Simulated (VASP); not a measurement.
# AlBPN (an interface model) (v.n2) in VASP: single point with PBE

Aim: the single point of AlBPN (an interface model) (v.n2) with PBE.

All numbers are computed with VASP 6.6.1; they aren't measurements. Logs are shortened: lines on timing, memory, paths and dates and some standing lists are left out, and cuts for length are marked.

### Step 1. The cell of the first run

The cell holds layers of an interface, 8 atoms: a = 3.216 Å, b = 4.548 Å, c = 6.291 Å, α = 90.00°, β = 90.00°, γ = 90.00°.

### Step 2. Single point, PBE

Contents of INCAR:

```
ALGO = Normal ; EDIFF = 1E-6
ENCUT = 520 ; GGA = PE
GGA_COMPAT = False ; ISIF = 2
ISMEAR = 0 ; LASPH = True
LCHARG = False ; LREAL = False
LWAVE = False ; NBANDS = 26
NELM = 120 ; PREC = Accurate
SIGMA = 0.03
```

Contents of KPOINTS:

```
k-points
0
Gamma
  8 6 4
```

Contents of POSCAR:

```
AlBPN
1.0
    3.2160327198      0.0000000000      0.0000000000
    0.0000000000      4.5481570196      0.0000000000
    0.0000000000      0.0000000000      6.2907641764
B P Al N
2 2 2 2
Direct
    0.0000000000     -0.0498472391     -0.0230199211
    0.5000000000      0.4501527609      0.2786415285
    0.5000000000      0.2047509076      0.0161518985
    0.0000000000      0.7047509076      0.2394697089
    0.0000000000      0.0551715323      0.5171776174
    0.5000000000      0.5551715323      0.7384439900
    0.5000000000      0.2899247992      0.5012985137
    0.0000000000      0.7899247992      0.7543230937
```

Potentials or basis: VASP PAW PBE potentials, release 64 (B, P, Al, N).

On the command line:

```sh
$ cat potpaw_PBE.64/B/POTCAR potpaw_PBE.64/P/POTCAR potpaw_PBE.64/Al/POTCAR potpaw_PBE.64/N/POTCAR > POTCAR
$ mpirun -np 1 vasp_std > vasp.out
```

OUTCAR:

```text
EDIFF = 1E-6
   ENCUT = 520
   GGA = PE
   ISIF = 2
   ISMEAR = 0
   LASPH = True
   LREAL = False
   NELM = 120
   PREC = Accurate

 ion  position               nearest neighbor table
   1  0.000  0.950  0.977-   8 1.58   4 1.99   3 2.00   3 2.00
   2  0.500  0.450  0.279-   7 1.58   3 1.99   4 2.00   4 2.00
   3  0.500  0.205  0.016-   2 1.99   1 2.00   1 2.00   6 2.36
   4  0.000  0.705  0.239-   1 1.99   2 2.00   2 2.00   5 2.36
   5  0.000  0.055  0.517-   8 1.92   7 1.93   7 1.93   4 2.36   6 3.11   6 3.11   6 3.11   6 3.11

   6  0.500  0.555  0.738-   7 1.92   8 1.93   8 1.93   3 2.36   5 3.11   5 3.11   5 3.11   5 3.11

   7  0.500  0.290  0.501-   2 1.58   6 1.92   5 1.93   5 1.93
   8  0.000  0.790  0.754-   1 1.58   5 1.92   6 1.93   6 1.93

  LATTYP: Found a simple orthorhombic cell.
 ALAT       =     3.2160327198
 B/A-ratio  =     1.4142135407
 C/A-ratio  =     1.9560634871

  Lattice vectors:

 A1 = (   3.2160327198,   0.0000000000,   0.0000000000)
 A2 = (   0.0000000000,   4.5481570196,   0.0000000000)
 A3 = (   0.0000000000,   0.0000000000,   6.2907641764)

Analysis of symmetry for initial positions (statically):
=====================================================================
 Subroutine PRICEL returns:
 Original cell was already a primitive cell.

 Routine SETGRP: Setting up the symmetry group for a
 simple orthorhombic supercell.

 Subroutine GETGRP returns: Found  4 space group operations
 (whereof  2 operations were pure point group operations)
 out of a pool of  8 trial point group operations.

The static configuration has the point symmetry C_1h.
 The point group associated with its full space group is C_2v.

Analysis of symmetry for dynamics (positions and initial velocities):
=====================================================================
 Subroutine PRICEL returns:
 Original cell was already a primitive cell.

 Routine SETGRP: Setting up the symmetry group for a
 simple orthorhombic supercell.

 Subroutine GETGRP returns: Found  4 space group operations
 (whereof  2 operations were pure point group operations)
 out of a pool of  8 trial point group operations.

The dynamic configuration has the point symmetry C_1h.
 The point group associated with its full space group is C_2v.

 Subroutine INISYM returns: Found  4 space group operations
 (whereof  2 operations are pure point group operations),
 and found     1 'primitive' translations

----------------------------------------------------------------------------------------

                                     Primitive cell

  volume of cell :      92.0151

  direct lattice vectors                    reciprocal lattice vectors
     3.216032720  0.000000000  0.000000000     0.310942110  0.000000000  0.000000000
     0.000000000  4.548157020  0.000000000     0.000000000  0.219869278  0.000000000
     0.000000000  0.000000000  6.290764176     0.000000000  0.000000000  0.158963199

  length of vectors
     3.216032720  4.548157020  6.290764176     0.310942110  0.219869278  0.158963199

  position of ions in fractional coordinates (direct lattice)
     0.000000000  0.950152761  0.976980079
     0.500000000  0.450152761  0.278641529
     0.500000000  0.204750908  0.016151898
     0.000000000  0.704750908  0.239469709
     0.000000000  0.055171532  0.517177617
     0.500000000  0.555171532  0.738443990
     0.500000000  0.289924799  0.501298514
     0.000000000  0.789924799  0.754323094

  ion indices of the primitive-cell ions
   primitive index   ion index
                 1           1
                 2           2
                 3           3
                 4           4
                 5           5
                 6           6
                 7           7
                 8           8

----------------------------------------------------------------------------------------

 KPOINTS: k-points

Automatic generation of k-mesh.
 Grid dimensions read from file:
 generate k-points for:    8    6    4

 Generating k-lattice:

  Cartesian coordinates                     Fractional coordinates (reciprocal lattice)
     0.038867764  0.000000000  0.000000000     0.125000000  0.000000000  0.000000000
     0.000000000  0.036644880  0.000000000     0.000000000  0.166666667  0.000000000
     0.000000000  0.000000000  0.039740800     0.000000000  0.000000000  0.250000000

  Length of vectors
     0.038867764  0.036644880  0.039740800

  Shift w.r.t. Gamma in fractional coordinates (k-lattice)
     0.000000000  0.000000000  0.000000000

 Subroutine IBZKPT returns following result:
 ===========================================

 Found     60 irreducible k-points:

 Following reciprocal coordinates:
            Coordinates               Weight
  0.000000  0.000000  0.000000      1.000000
  0.125000  0.000000  0.000000      2.000000
  0.250000  0.000000  0.000000      2.000000
  0.375000  0.000000  0.000000      2.000000
  0.500000  0.000000  0.000000      1.000000
  0.000000  0.166667  0.000000      2.000000
[... 16 lines left out ...]
  0.250000  0.000000  0.250000      4.000000
  0.375000  0.000000  0.250000      4.000000
 [... further k-points ...]
   k-points           NKPTS =     60   k-points in BZ     NKDIM =     60   number of bands    NBANDS=     26
   number of dos      NEDOS =    301   number of ions     NIONS =      8
   total plane-waves  NPLWV =  41472
   dimension x,y,z NGX =    24 NGY =   36 NGZ =   48
   dimension x,y,z NGXF=    48 NGYF=   72 NGZF=   96
   ions per type =               2   2   2   2
   NGX,Y,Z   is equivalent  to a cutoff of  12.41, 13.16, 12.68 a.u.
   NGXF,Y,Z  is equivalent  to a cutoff of  24.81, 26.32, 25.37 a.u.
 SYSTEM =  unknown system
   PREC   = accura    normal or accurate (medium, high low for compatibility)
   ISTART =      0    job   : 0-new  1-cont  2-samecut
   ICHARG =      2    charge: 1-file 2-atom 10-const
   ISPIN  =      1    spin polarized calculation?
   LNONCOLLINEAR =      F non collinear calculations
   LSORBIT =      F    spin-orbit coupling
   LASPH  =      T    aspherical Exc in radial PAW
   ENCUT  =  520.0 eV  38.22 Ry    6.18 a.u.   5.98  8.46 11.70*2*pi/ulx,y,z
   NELM   =    120;   NELMIN=  2; NELMDL= -5     # of ELM steps
   EDIFF  = 0.1E-05   stopping-criterion for ELM
   LREAL  =      F    real-space projection
   EDIFFG = 0.1E-04   stopping-criterion for IOM
   NSW    =      0    number of steps for IOM
   IBRION =     -1    ionic relax: 0-MD 1-quasi-New 2-CG
   NFREE  =      0    steps in history (QN), initial steepest desc. (CG)
   ISIF   =      2    stress and relaxation
   ISYM   =      2    0-nonsym 1-usesym 2-fastsym
   POTIM  = 0.5000    time-step for ionic-motion
   TEBEG  =    0.0;   TEEND  =   0.0 temperature during run
   PSTRESS=    0.0 pullay stress
   NELECT =      32.0000    total number of electrons
   NUPDOWN=      -1.0000    fix difference up-down
   EMIN   =  10.00;   EMAX   =-10.00  energy-range for DOS
   EFERMI =   0.00;   METHOD = LEGACY
   ISMEAR =     0;   SIGMA  =   0.03  broadening in eV -4-tet -1-fermi 0-gaus
   EFERMI_NEDOS =   21; number of points for ismear=-14 and -15
   IALGO  =     38    algorithm
   IMIX   =      4    mixing-type and parameters
     AMIX     =   0.40;   BMIX     =  1.00
     AMIX_MAG =   1.60;   BMIX_MAG =  1.00
  volume/ion in A,a.u.               =      11.50        77.62
  Fermi-wavevector in a.u.,A,eV,Ry     =   1.151256  2.175557 18.033015  1.325389
  Thomas-Fermi vector in A             =   2.287914
   LORBIT       =      0    0 simple, 1 ext, 2 COOP (PROOUT), +10 PAW based schemes
   GGA     = PE    functional components
   LHFCALC =     F    Hartree Fock is set to
   AEXX    =    0.0000 exact exchange contribution
   IVDW    =     0    specifies the selected vdW correction
   LEPSILON=     F    determine dielectric tensor
   LRPA    =     F    only Hartree local field effects (RPA)
 non-spin polarized calculation
 Gauss-broadening in eV      SIGMA  =   0.03
  energy-cutoff  :      520.00
  volume of cell :       92.02
 maximum number of plane-waves:      2500
 NGX is ok and might be reduce to    24
   NGX = 11   NGY = 17   NGZ = 23

 number of electron      31.9999999 magnetization

 Free energy of the ion-electron system (eV)
  ---------------------------------------------------
  ext. energy  EPLUGINS =         0.00000000
  ---------------------------------------------------
  free energy    TOTEN  =       -54.21726879 eV

  energy without entropy =      -54.21726879  energy(sigma->0) =      -54.21726879

 E-fermi :   7.6778     XC(G=0): -10.7682

 val. band max:        7.5009953040   @ k =   0.0000   0.0000   0.5000
 cond. band min:       8.4796671254   @ k =   0.5000   0.0000   0.0000
 fundamental gap:      0.9786718214
 Fermi energy:         7.6777753135

 k-point     1 :       0.0000    0.0000    0.0000
  band No.  band energies     occupation
      1      -9.5320      2.00000
      2      -8.3005      2.00000
      3      -5.7663      2.00000
      4      -3.2171      2.00000
      5      -0.1012      2.00000
      6       0.3662      2.00000
[... 18 lines left out ...]
     25      14.9125      0.00000
     26      14.9741      0.00000

 k-point     2 :       0.1250    0.0000    0.0000
  band No.  band energies     occupation
      1      -9.4110      2.00000
      2      -8.2447      2.00000
      3      -5.6068      2.00000
      4      -3.1026      2.00000
      5      -0.0572      2.00000
      6       0.3638      2.00000
[... 18 lines left out ...]
     25      14.2967      0.00000
     26      14.5000      0.00000

 k-point     3 :       0.2500    0.0000    0.0000
  band No.  band energies     occupation
      1      -9.0767      2.00000
      2      -8.1226      2.00000
      3      -5.1424      2.00000
      4      -2.8577      2.00000
      5      -0.1864      2.00000
      6       0.2087      2.00000
[... 572 lines left out ...]
 k-point    23 :       0.2500    0.0000    0.2500
  band No.  band energies     occupation
      1      -9.0160      2.00000
      2      -8.1970      2.00000
      3      -5.2327      2.00000
      4      -2.7026      2.00000
      5      -0.5315      2.00000
      6       0.7718      2.00000
[... 18 lines left out ...]
     25      14.6361      0.00000
     26      15.3244      0.00000

 k-point    24 :       0.3750    0.0000    0.2500
  band No.  band energies     occupation
      1      -8.5859      2.00000
      2      -8.0951      2.00000
      3      -4.5677      2.00000
      4      -2.9102      2.00000
      5      -0.5561      2.00000
      6       0.2365      2.00000
[... 18 lines left out ...]
     25      14.5790      0.00000
     26      15.2882      0.00000

 [... further k-points ...]
[... 5 lines left out ...]
  --------------------------------------------------------------------------------------
  -------------------------------------------------------------------------------------
  Total       -1.8947389      0.3650212      1.7550989      0.0000000      0.0000000      0.0000000
  in kB      -32.9913913      6.3557873     30.5599666      0.0000000      0.0000000      0.0000000
  external PRESSURE =       1.3081209 kB  Pullay stress =       0.0000000 kB

 VOLUME and BASIS-vectors are now :
 -----------------------------------------------------------------------------
  energy-cutoff  :      520.00
  volume of cell :       92.02
      direct lattice vectors                 reciprocal lattice vectors
     3.216032720  0.000000000  0.000000000     0.310942110  0.000000000  0.000000000
     0.000000000  4.548157020  0.000000000     0.000000000  0.219869278  0.000000000
     0.000000000  0.000000000  6.290764176     0.000000000  0.000000000  0.158963199

 POSITION                                       TOTAL-FORCE (eV/Angst)
 -----------------------------------------------------------------------------------
      0.00000      4.32144      6.14595         0.000000      0.020646      0.035113
      1.60802      2.04737      1.75287         0.000000      0.020646     -0.035113
      1.60802      0.93124      0.10161         0.000000      0.000711      0.002928
      0.00000      3.20532      1.50645         0.000000      0.000711     -0.002928
      0.00000      0.25093      3.25344         0.000000     -0.006585     -0.002707
      1.60802      2.52501      4.64538         0.000000     -0.006585      0.002707
      1.60802      1.31862      3.15355         0.000000     -0.014772      0.029657
      0.00000      3.59270      4.74527         0.000000     -0.014772     -0.029657
 -----------------------------------------------------------------------------------
    total drift:                                0.000000      0.000312      0.000003

  FREE ENERGIE OF THE ION-ELECTRON SYSTEM (eV)
  ---------------------------------------------------
  free  energy   TOTEN  =       -54.2172687903 eV

  energy  without entropy=      -54.2172687903  energy(sigma->0) =      -54.21726879
```

Run time: 4.2 min. Hardware: 1 thread of Intel Xeon 8259CL, shared host; peak memory 0.28 GiB.

What came out:

| Item | Value |
| --- | --- |
| Free energy | -54.2173 eV |
| Pressure | 0.1 GPa |
| Largest force | 0.041 eV/Å |
| Band gap on the k mesh | 0.98 eV, indirect (least direct gap 1.45 eV) |

Forces on the atoms (eV/Å):
```
B    0.000  0.021  0.035
B    0.000  0.021 -0.035
P    0.000  0.001  0.003
P    0.000  0.001 -0.003
Al   0.000 -0.007 -0.003
Al   0.000 -0.007  0.003
N    0.000 -0.015  0.030
N    0.000 -0.015 -0.030
```
